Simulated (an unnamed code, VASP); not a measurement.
## SiGe in VASP and in the unnamed code

File INCAR:

```
SYSTEM = SiGe
ALGO = Normal
EDIFF = 1E-6
ENCUT = 520
ISIF = 2
ISMEAR = 0
LASPH = .TRUE.
LCHARG = .FALSE.
LREAL = .FALSE.
LWAVE = .FALSE.
NBANDS = 26
NELM = 60
PREC = Accurate
SIGMA = 0.03
```

File KPOINTS:

```
k-points
0
G
  12 12 6
  0 0 0
```

POSCAR

```
SiGe
1.0
    3.7634436583      0.0000000000      0.0000000000
   -1.8817218292      3.2592378138      0.0000000000
    0.0000000000      0.0000000000      6.2194898057
Si Ge
2 2
Direct
    0.6666666667      0.3333333333      0.8745031008
    0.3333333333      0.6666666667      0.3745031008
    0.6666666667      0.3333333333      0.5004958992
    0.3333333333      0.6666666667      0.0004958992
```

Input for the unnamed code:

```yaml
crystal:
  lattice:
    - [3.7634436583, 0.0, 0.0]
    - [-1.8817218292, 3.2592378138, 0.0]
    - [0.0, 0.0, 6.2194898057]
  atoms:
    - { symbol: Si, position: [0.6666666667, 0.3333333333, 0.8745031008] }
    - { symbol: Si, position: [0.3333333333, 0.6666666667, 0.3745031008] }
    - { symbol: Ge, position: [0.6666666667, 0.3333333333, 0.5004958992] }
    - { symbol: Ge, position: [0.3333333333, 0.6666666667, 0.0004958992] }
basis:
  ecutwfc: 420
kpoints:
  mp_grid: { grid: [12, 12, 6] }
hamiltonian:
  xc: lda
  pseudopotentials: { kind: paw, paw: { folder: soft_1 } }
scf:
  occupations: { method: gaussian, width: 0.03 }
output:
  forces: true
  stress: true
  eigenvalues: true
  write_density: true
  write_potential: true
  elf: true
  volumetric_format: npy
```

Alike in both runs: task single point; functional LDA; k mesh 12 × 12 × 6; occupations gaussian, width 0.03 eV; no spin polarisation.

|  | VASP | unnamed code |
| --- | --- | --- |
| version | VASP 6.6.1 | unnamed code |
| potentials or method | VASP PAW LDA potentials, release 64 (Si, Ge_d), cutoff 520 eV | scalar-relativistic, plane waves, PAW |
| valence electrons in the cell | 36 | 36 |

|  | VASP | unnamed code | unnamed code less VASP |
| --- | --- | --- | --- |
| gap on the k mesh at the Fermi level (eV) | 0.17 | 0.17 | +0.001 |
| least direct gap on the mesh (eV) | 0.68 | 0.67 | -0.014 |
| pressure (GPa) | 8.7 | 8.6 | -0.14 |
| traceless stress, the component that is largest in VASP (GPa) | 0.06 | 0.06 | +0.003 |
| rms of the force components (eV/Å) | 0.023 | 0.023 | -0.0003 |

LDA's correlation is that of Perdew and Zunger in VASP and of Perdew and Wang (1992) in the unnamed code. Atom by atom the forces differ by 0.000 eV/Å (rms over components).

Cost of the runs:

- unnamed code: 38 s of wall time on 1 thread of an Arm Neoverse N1, started by `dft run input.yaml --threads 1 --pin off --max-ram 2048MiB --backend cpu --events-out ev --progress --plain --runs-dir out`.

Each run was timed once on a host shared with other jobs, which can slow it. A time includes anything else that the run computed. The unnamed code was a development build. These times show the scale of the cost.
